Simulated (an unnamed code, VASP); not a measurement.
**GaN in VASP and in the unnamed code**

INCAR

```
ALGO = Normal
EDIFF = 1E-7
ENCUT = 520
GGA = PE
ISIF = 2
ISMEAR = 0
LASPH = True
LCHARG = True
LELF = True
LREAL = False
LVHAR = True
LWAVE = False
NBANDS = 26
NELM = 80
PREC = Accurate
SIGMA = 0.05
```

KPOINTS

```
k-points
0
Gamma
  12 12 6
```

File POSCAR:

```
GaN
1.0
    3.0845996707      0.0000000000      0.0000000000
   -1.5422998354      2.6713416753      0.0000000000
    0.0000000000      0.0000000000      5.3209800000
Ga N
2 2
Direct
    0.3333333333      0.6666666667      0.0000000000
    0.6666666667      0.3333333333      0.5000000000
    0.3333333333      0.6666666667      0.3750000000
    0.6666666667      0.3333333333      0.8750000000
```

Input for the unnamed code:

```yaml
crystal:
  lattice:
    - [3.0845996707, 0.0, 0.0]
    - [-1.5422998354, 2.6713416753, 0.0]
    - [0.0, 0.0, 5.32098]
  atoms:
    - { symbol: Ga, position: [0.3333333333, 0.6666666667, 0.0] }
    - { symbol: Ga, position: [0.6666666667, 0.3333333333, 0.5] }
    - { symbol: "N", position: [0.3333333333, 0.6666666667, 0.375] }
    - { symbol: "N", position: [0.6666666667, 0.3333333333, 0.875] }
basis:
  ecutwfc: 420
kpoints:
  mp_grid: { grid: [12, 12, 6] }
hamiltonian:
  xc: pbe
scf:
  occupations: { method: gaussian, width: 0.05 }
output:
  forces: true
  stress: true
  eigenvalues: true
```

Change from the starting cell: strain -0.030 along x and y, +0.030 along z, atoms carried along.

Alike in both runs: task single point; functional PBE; k mesh 12 × 12 × 6; occupations gaussian, width 0.05 eV; no spin polarisation.

|  | VASP | unnamed code |
| --- | --- | --- |
| version | VASP 6.6.1 | unnamed code |
| potentials or method | VASP PAW PBE potentials, release 64 (Ga_d, N) | scalar-relativistic, plane waves, PAW |
| plane-wave cutoff (eV) | 520 | 420 |
| valence electrons in the cell | 36 | 36 |

```tsv
	VASP	unnamed code	unnamed code less VASP
gap on the k mesh at the Fermi level (eV)	1.93	1.92	-0.008
least direct gap on the mesh (eV)	1.93	1.92	-0.008
pressure (GPa)	14.9	14.9	+0.04
traceless stress, the component that is largest in VASP (GPa)	-15.23	-15.28	-0.050
rms of the force components (eV/Å)	0.298	0.305	+0.0074
```

Atom by atom the forces differ by 0.007 eV/Å (rms over components). With one functional, cell and mesh, what is left measures potentials, basis and numerics.

Cost of the runs:

- unnamed code: 3.1 s of wall time on 1 thread (processor not recorded), started by `dft run input.yaml --threads 1 --pin off --max-ram 1228MiB --backend cpu --events-out ev --progress --plain --runs-dir out`.

Each time is that of a single run on a host shared with other jobs, which can slow it. A time includes anything else that the run computed. The unnamed code was a development build. These times show the scale of the cost.
